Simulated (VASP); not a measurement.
Write the native input for VASP 6.6.1 that does the following.

```
Task                   : single point
Functional             : PBE
Potentials or basis    : VASP PAW PBE potentials, release 64 (Lu, Zr_sv, O)
Cutoff                 : 600 eV
k mesh                 : 4 × 4 × 1
Occupations            : gaussian, width 0.15 eV
Spin                   : no spin polarisation
Dipole correction      : no
Further INCAR settings : ALGO = Normal; EDIFF = 1e-06; NBANDS = 52
```

The structure of Lu2ZrO4 lies in POSCAR:

```
Lu2ZrO4
1.0
    3.6561072356      0.0000000032      0.0000000000
   -1.8280536206      3.1662817434      0.0000000000
    0.0000000000      0.0000000000      8.8130968905
Lu Zr O
2 1 4
Direct
    0.6666666667      0.3333333333      0.6646469198
    0.3333333333      0.6666666667      0.3353530802
    0.0000000000      0.0000000000      0.0000000000
    0.6666666667      0.3333333333      0.9126657179
    0.3333333333      0.6666666667      0.0873342821
    0.6666666667      0.3333333333      0.3920790759
    0.3333333333      0.6666666667      0.6079209241
```

The cell was generated, and may not be a known phase.

One way to write it, as run:

INCAR

```
PREC = Accurate
ENCUT = 600
EDIFF = 1E-6
ISMEAR = 0
SIGMA = 0.15
LREAL = False
LASPH = True
NELM = 120
ALGO = Normal
ISIF = 2
LWAVE = False
LCHARG = False
GGA = PE
NBANDS = 52
GGA_COMPAT = False
```

KPOINTS

```
regular mesh
0
Gamma
  4 4 1
```

Potentials or basis: VASP PAW PBE potentials, release 64 (Lu, Zr_sv, O).

Launch:

```bash
$ cat potpaw_PBE.64/Lu/POTCAR potpaw_PBE.64/Zr_sv/POTCAR potpaw_PBE.64/O/POTCAR > POTCAR
$ mpirun -np 1 vasp_std > vasp.out
```

Results of the run:

| Property | Result |
| --- | --- |
| Pressure | 0.9 GPa |
| Largest force | 0.079 eV/Å |
| Band gap on the k mesh | 0.89 eV (least direct gap 1.18 eV) |

Caveat: the k points lie up to 0.71 Å⁻¹ apart; spin-orbit coupling is left out, which moves the levels of the heavy elements.

Wall time 63 s on 1 thread of Intel Xeon 8481C, on a shared host, peak memory 0.25 GiB.
